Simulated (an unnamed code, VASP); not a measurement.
Two plane-wave programs on BeH2

```xyz
18
Lattice="-3.8568 3.8568 3.8568 3.8568 -3.8568 3.8568 3.8568 3.8568 -3.8568" Properties=species:S:1:pos:R:3 pbc="T T T"
Be    1.9284    0.0000    3.8568
Be    0.0000    3.8568    1.9284
Be    0.0000    1.9284    3.8568
Be    1.9284    3.8568    0.0000
Be    3.8568    0.0000    1.9284
Be    3.8568    1.9284    0.0000
H    -1.2250    3.8568    1.2250
H     1.2250    1.2250    3.8568
H     2.6319    0.0000    2.6319
H     1.2250   -1.2250    3.8568
H     0.0000    2.6319    2.6319
H     1.2250    3.8568    1.2250
H     3.8568    1.2250   -1.2250
H    -1.2250    1.2250    3.8568
H     3.8568   -1.2250    1.2250
H     1.2250    3.8568   -1.2250
H     2.6319    2.6319    0.0000
H     3.8568    1.2250    1.2250
```

Alike in both runs: functional PBE; k mesh 4 × 4 × 4; occupations gaussian, width 0.1 eV; no spin polarisation.

The unnamed code relaxed the structure, and its values are those at the end. VASP's run is a single point on that final structure, the one shown.

|  | VASP | unnamed code |
| --- | --- | --- |
| version | VASP 6.6.1 | unnamed code |
| potentials or method | VASP PAW PBE potentials, release 64 (Be, H), cutoff 520 eV | scalar-relativistic, plane waves, PAW |
| valence electrons in the cell | 24 | 24 |

|  | VASP | unnamed code | unnamed code less VASP |
| --- | --- | --- | --- |
| gap on the k mesh at the Fermi level (eV) | 5.86 | 5.87 | +0.006 |
| least direct gap on the mesh (eV) | 5.99 | 6.00 | +0.005 |
| pressure (GPa) | 0.0 | 0.1 | +0.04 |

How long it took:

|  | unnamed code | VASP |
| --- | --- | --- |
| wall time | 40 s | not given |
| run on | 1 thread | 1 core |
| processor | Arm Neoverse V1 | AMD EPYC 7R43 (Zen 3) |
| launch command | `dft run input.yaml --threads 1 --pin off --max-ram 2048MiB --backend cpu --events-out ev --progress --plain --runs-dir out` | `mpirun -np 1 vasp_std > vasp.out` |

Each time is that of a single run on a shared host, so it is rough. The unnamed code's time covers its whole relaxation, of 10 steps. The unnamed code was a development build.
